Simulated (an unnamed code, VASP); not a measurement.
## BaTiO3 in VASP and in the unnamed code

POSCAR

```
BaTiO3
1.0
    2.8276681575      1.6325549719      2.3177316080
   -2.8276681575      1.6325549719      2.3177316080
    0.0000000000     -3.2651099438      2.3177316080
Ba Ti O
1 1 3
Direct
    0.0000000000      0.0000000000      0.0000000000
    0.5140000000      0.5140000000      0.5140000000
    0.4916000000      0.4916000000      0.9815000000
    0.4916000000      0.9815000000      0.4916000000
    0.9815000000      0.4916000000      0.4916000000
```

Contents of INCAR.step1:

```
ALGO = Normal ; EDIFF = 1E-4
ENCUT = 520 ; GGA = PE
ISMEAR = -1 ; LASPH = True
LCHARG = False ; LREAL = False
LWAVE = True ; NBANDS = 28
NELM = 80 ; PREC = Accurate
SIGMA = 1.12
```

The input INCAR.step2:

```
ALGO = Normal ; EDIFF = 1E-7
ENCUT = 520 ; ISIF = 2
ISMEAR = -1 ; ISTART = 1
LASPH = True ; LCHARG = True
LELF = True ; LMIXTAU = True
LREAL = False ; LVHAR = True
LWAVE = False ; METAGGA = R2SCAN
NBANDS = 28 ; NELM = 80
PREC = Accurate ; SIGMA = 1.12
```

The input KPOINTS:

```
k-points
0
Gamma
  6 6 6
```

Input for the unnamed code:

```yaml
crystal:
  lattice:
    - [2.8276681575, 1.6325549719, 2.317731608]
    - [-2.8276681575, 1.6325549719, 2.317731608]
    - [0.0, -3.2651099438, 2.317731608]
  atoms:
    - { symbol: Ba, position: [0.0, 0.0, 0.0] }
    - { symbol: Ti, position: [0.514, 0.514, 0.514] }
    - { symbol: O, position: [0.4916, 0.4916, 0.9815] }
    - { symbol: O, position: [0.4916, 0.9815, 0.4916] }
    - { symbol: O, position: [0.9815, 0.4916, 0.4916] }
basis:
  ecutwfc: 500
kpoints:
  mp_grid: { grid: [6, 6, 6] }
hamiltonian:
  xc: r2scan
scf:
  occupations: { method: fermi_dirac, width: 1.12 }
output:
  forces: true
  stress: true
  eigenvalues: true
```

Alike in both runs: task single point; functional r2SCAN; k mesh 6 × 6 × 6; occupations fermi-dirac, width 1.12 eV; no spin polarisation.

|  | VASP | unnamed code |
| --- | --- | --- |
| version | VASP 6.6.1 | unnamed code |
| potentials or method | VASP PAW PBE potentials, release 64 (Ba_sv, Ti_sv, O) | scalar-relativistic, plane waves, PAW |
| plane-wave cutoff (eV) | 520 | 500 |
| valence electrons in the cell | 40 | 40 |

The unnamed code gave:

* gap on the k mesh at the Fermi level (eV): 3.68
* least direct gap on the mesh (eV): 3.93
* pressure (GPa): 10.8
* traceless stress, the component that is largest in VASP (GPa): -0.99
* rms of the force components (eV/Å): 0.719

Task: Estimate VASP's values.

Result: gap on the k mesh at the Fermi level (eV): 3.65; least direct gap on the mesh (eV): 3.94; pressure (GPa): 12.8; traceless stress, the component that is largest in VASP (GPa): -1.05; rms of the force components (eV/Å): 0.768.

VASP's potentials were made for PBE, not for r2SCAN. Atom by atom the forces differ by 0.050 eV/Å (rms over components).

Spin-orbit coupling is off throughout.

Run times:

|  | VASP | unnamed code |
| --- | --- | --- |
| wall time | not given | 22 s |
| run on | 1 core | 1 thread |
| processor | Intel Xeon Platinum 8259CL (Skylake/Cascade Lake) | Intel Xeon Platinum 8259CL (Skylake/Cascade Lake) |
| launch command | `mpirun -np 1 vasp_std > vasp.out` | `dft run input.yaml --threads 1 --pin off --max-ram 2560MiB --backend cpu --events-out ev --progress --plain --runs-dir out` |

Each run was timed once on a host shared with other jobs, which can slow it. A time includes anything else that the run computed. The unnamed code was a development build. These times show the scale of the cost.
